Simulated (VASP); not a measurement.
# Sn2TeO3: single point with PBE

Crystal: Sn2TeO3.

```
Sn Te O
1.0
     4.82801    0.00000    0.00000
    -2.41401    4.18118    0.00000
     0.00000    0.00000    6.69011
Sn Te O
2 1 3
Direct
  0.00000 0.00000 0.72411
  0.00000 0.00000 0.27589
  0.66667 0.33333 0.00000
  0.17442 0.82558 0.50000
  0.17442 0.34885 0.50000
  0.65115 0.82558 0.50000
```

The cell was generated, and may not be a known phase.

```
Program             : VASP 6.6.1
Task                : single point
Functional          : PBE
Potentials or basis : VASP PAW PBE potentials, release 64 (Sn_d, Te, O)
Cutoff              : 600 eV
k mesh              : 3 × 3 × 2
Occupations         : gaussian, width 0.15 eV
Spin                : no spin polarisation
```

```json
{"Pressure": "0.1 GPa", "Largest force": "0.144 eV/Å", "Band gap on the k mesh": "zero (bands 26 and 27 overlap by 0.82 eV)"}
```

Forces on the atoms (eV/Å):
```
Sn   0.000  0.000  0.144
Sn   0.000  0.000 -0.144
Te   0.000  0.000  0.000
O    0.088 -0.051  0.000
O    0.000  0.102  0.000
O   -0.088 -0.051  0.000
```

Stress tensor (GPa, compression positive):
```
-0.11  0.00  0.00
 0.00 -0.11  0.00
 0.00  0.00  0.65
```

Levels at points of the mesh, in eV from the Fermi level:
```
           k point  band 22  band 23  band 24  band 25  band 26  band 27  band 28  band 29
(0.00, 0.00, 0.00)    -2.03    -1.13    -1.13     0.02     0.13     0.13     1.60     3.45
(0.00, 0.00, 0.50)    -1.51    -1.13    -1.13     0.02     0.13     0.13     1.21     4.14
```

It took 59 s on 1 thread of Intel(R) Xeon(R) Platinum 8259CL CPU @ 2.50GHz (Skylake/Cascade Lake), on a shared host, peak memory 0.29 GiB.

Caveat: the k points lie up to 0.50 Å⁻¹ apart, too coarse for converged energies and pressures of a metal; spin-orbit coupling is left out, which moves the levels of the heavy elements.
